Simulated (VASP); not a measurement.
# Ti (I4/mmm) in VASP: a series of runs, part 2 of 2

VASP 6.6.1. Earlier steps stand in the parts before.

### 4 Single point, r2SCAN (strain -0.025 along x and y, +0.000 along z)

POSCAR reads:

```
Ti
1.0
    0.0000000000      2.0037728263      2.0551516167
    2.0037728263      0.0000000000      2.0551516167
    2.0037728263      2.0037728263      0.0000000000
Ti
1
Direct
    0.0000000000      0.0000000000      0.0000000000
```

INCAR.step1 reads:

```
SYSTEM = Ti
  ALGO = Normal
  EDIFF = 1E-4
  ENCUT = 520
  GGA = PE
  ISMEAR = 0
  LASPH = .TRUE.
  LCHARG = .FALSE.
  LREAL = .FALSE.
  LWAVE = .TRUE.
  NBANDS = 12
  NELM = 60
  PREC = Accurate
  SIGMA = 0.15
```

INCAR.step2 reads:

```
SYSTEM = Ti
  ALGO = Normal
  EDIFF = 1E-6
  ENCUT = 520
  ISIF = 2
  ISMEAR = 0
  ISTART = 1
  LASPH = .TRUE.
  LCHARG = .FALSE.
  LMIXTAU = .TRUE.
  LREAL = .FALSE.
  LWAVE = .FALSE.
  METAGGA = R2SCAN
  NBANDS = 12
  NELM = 60
  PREC = Accurate
  SIGMA = 0.15
```

KPOINTS reads:

```
k-points
0
G
  26 26 26
  0 0 0
```

Potentials or basis: VASP PAW PBE potentials, release 64 (Ti_sv).

Launch:

```bash
$ cat potpaw_PBE.64/Ti_sv/POTCAR > POTCAR
$ cp INCAR.step1 INCAR
$ mpirun -np 1 vasp_std > vasp.out
$ cp INCAR.step2 INCAR
$ mpirun -np 1 vasp_std > vasp.out
```

OUTCAR:

```text
SYSTEM = Ti
   EDIFF = 1E-6
   ENCUT = 520
   ISIF = 2
   ISMEAR = 0
   ISTART = 1
   LASPH = .TRUE.
   LREAL = .FALSE.
   METAGGA = R2SCAN
   NELM = 60
   PREC = Accurate

 ion  position               nearest neighbor table
   1  0.000  0.000  0.000-

  LATTYP: Found a body centered tetragonal cell.
 ALAT       =     2.8337627069
 C/A-ratio  =     1.4504754486

  Lattice vectors:

 A1 = (  -2.0037728263,   0.0000000000,   2.0551516167)
 A2 = (   2.0037728263,   0.0000000000,   2.0551516167)
 A3 = (   0.0000000000,   2.0037728263,  -2.0551516167)

Analysis of symmetry for initial positions (statically):
=====================================================================
 Subroutine PRICEL returns:
 Original cell was already a primitive cell.

 Routine SETGRP: Setting up the symmetry group for a
 body centered tetragonal supercell.

 Subroutine GETGRP returns: Found 16 space group operations
 (whereof 16 operations were pure point group operations)
 out of a pool of 16 trial point group operations.

The static configuration has the point symmetry D_4h.

Analysis of symmetry for dynamics (positions and initial velocities):
[... 168 lines left out ...]
      2     -24.8963      2.00000
      3     -24.8947      2.00000
      4     -24.8946      2.00000
      5       2.2118      2.00000
      6       9.6920      0.00000
      7       9.9041      0.00000
      8       9.9041      0.00000
      9      11.6248      0.00000
     10      11.8736      0.00000
     11      24.8617      0.00000
     12      29.5430      0.00000
[... 331 lines left out ...]
 k-point    24 :       0.3846    0.0385    0.0000
  band No.  band energies     occupation
      1     -50.0209      2.00000
      2     -25.5913      2.00000
      3     -24.9960      2.00000
      4     -24.9787      2.00000
      5       5.5582      2.00000
      6       8.8205      0.79331
      7       9.7284      0.00000
      8      10.0547      0.00000
      9      12.4191      0.00000
     10      12.5482      0.00000
     11      19.6392      0.00000
     12      24.7106      0.00000

 [... further k-points ...]

------------------------ aborting loop because EDIFF is reached ----------------------------------------

  FORCE on cell =-STRESS in cart. coord.  units (eV):
  Direction    XX          YY          ZZ          XY          YZ          ZX
  --------------------------------------------------------------------------------------
  -------------------------------------------------------------------------------------
  Total        0.7047315      0.7047315      0.6199314      0.0000000     -0.0000000      0.0000000
  in kB       68.4169097     68.4169097     60.1843268      0.0000000     -0.0000000      0.0000000
  external PRESSURE =      65.6727154 kB  Pullay stress =       0.0000000 kB

 VOLUME and BASIS-vectors are now :
 -----------------------------------------------------------------------------
  energy-cutoff  :      520.00
  volume of cell :       16.50
      direct lattice vectors                 reciprocal lattice vectors
     0.000000000  2.003772826  2.055151617    -0.249529285  0.249529285  0.243291053
     2.003772826  0.000000000  2.055151617     0.249529285 -0.249529285  0.243291053
     2.003772826  2.003772826  0.000000000     0.249529285  0.249529285 -0.243291053

 POSITION                                       TOTAL-FORCE (eV/Angst)
 -----------------------------------------------------------------------------------
      0.00000      0.00000      0.00000         0.000000      0.000000      0.000000
 -----------------------------------------------------------------------------------
    total drift:                                0.000000      0.000000     -0.000000

  FREE ENERGIE OF THE ION-ELECTRON SYSTEM (eV)
  ---------------------------------------------------
  free  energy   TOTEN  =       -12.8688160371 eV

  energy  without entropy=      -12.8518625925  energy(sigma->0) =      -12.86033931
```

OUTCAR.step1:

```text
SYSTEM = Ti
   EDIFF = 1E-4
   ENCUT = 520
   GGA = PE
   ISMEAR = 0
   LASPH = .TRUE.
[... 579 lines left out ...]
 -----------------------------------------------------------------------------------
      0.00000      0.00000      0.00000         0.000000      0.000000      0.000000
 -----------------------------------------------------------------------------------
    total drift:                               -0.000000      0.000000      0.000000

  FREE ENERGIE OF THE ION-ELECTRON SYSTEM (eV)
  ---------------------------------------------------
  free  energy   TOTEN  =        -7.7717524908 eV

  energy  without entropy=       -7.7531328762  energy(sigma->0) =       -7.76244268
```

It took 7.1 min on 1 thread of Intel Xeon Platinum 8559C (Emerald Rapids), shared host; peak memory 0.35 GiB.

Results:

```yaml
Free_energy: -12.8688 eV
Pressure: 6.6 GPa
Band_gap_on_the_k_mesh: zero (bands 6 and 7 overlap by 1.49 eV)
```

Stress tensor (GPa, compression positive):
```
6.84 0.00 0.00
0.00 6.84 0.00
0.00 0.00 6.02
```

Levels at points of the mesh, in eV from the Fermi level:
```tsv
k point	band 4	band 5	band 6	band 7	band 8	band 9
(0.00, 0.00, 0.00)	-33.69	-6.58	0.90	1.11	1.11	2.83
(0.50, 0.00, 0.00)	-33.78	-2.83	0.59	0.83	1.07	4.02
(0.50, 0.50, 0.00)	-33.95	-2.84	-1.87	2.72	4.14	4.32
(0.50, 0.00, 0.50)	-33.96	-2.85	-1.95	3.24	4.12	4.25
```

Caveat: the cell differs from its parent crystal (strain -0.025 along x and y, +0.000 along z); the cell stands under pressure; the PAW data sets were made with another functional, which shifts forces and pressure a little.

### 5 The runs side by side

| cell | gap on the mesh (eV) | pressure (GPa) |
| --- | --- | --- |
| a = 2.980, b = 2.980, c = 2.906 Å, angles 60.8, 60.8, 58.4°, 1 atom | none | -4.7 |
| a = 2.943, b = 2.943, c = 2.979 Å, angles 59.6, 59.6, 60.8°, 1 atom | none | -4.7 |
| a = 2.870, b = 2.870, c = 2.834 Å, angles 60.4, 60.4, 59.2°, 1 atom | none | 6.6 |

Alike in all rows: task single point; level r2SCAN; potentials or basis VASP PAW PBE potentials, release 64 (Ti_sv); no spin polarisation; k mesh 26 × 26 × 26; cutoff (eV) 520; smearing gaussian 0.15 eV.

Caveats: the PAW data sets were made with another functional, which shifts forces and pressure a little; the cell stands under tension (at least some runs); the cell stands under pressure (at least some runs).

Total energies depend on the potentials used, so only differences within one code and one set of settings carry meaning.
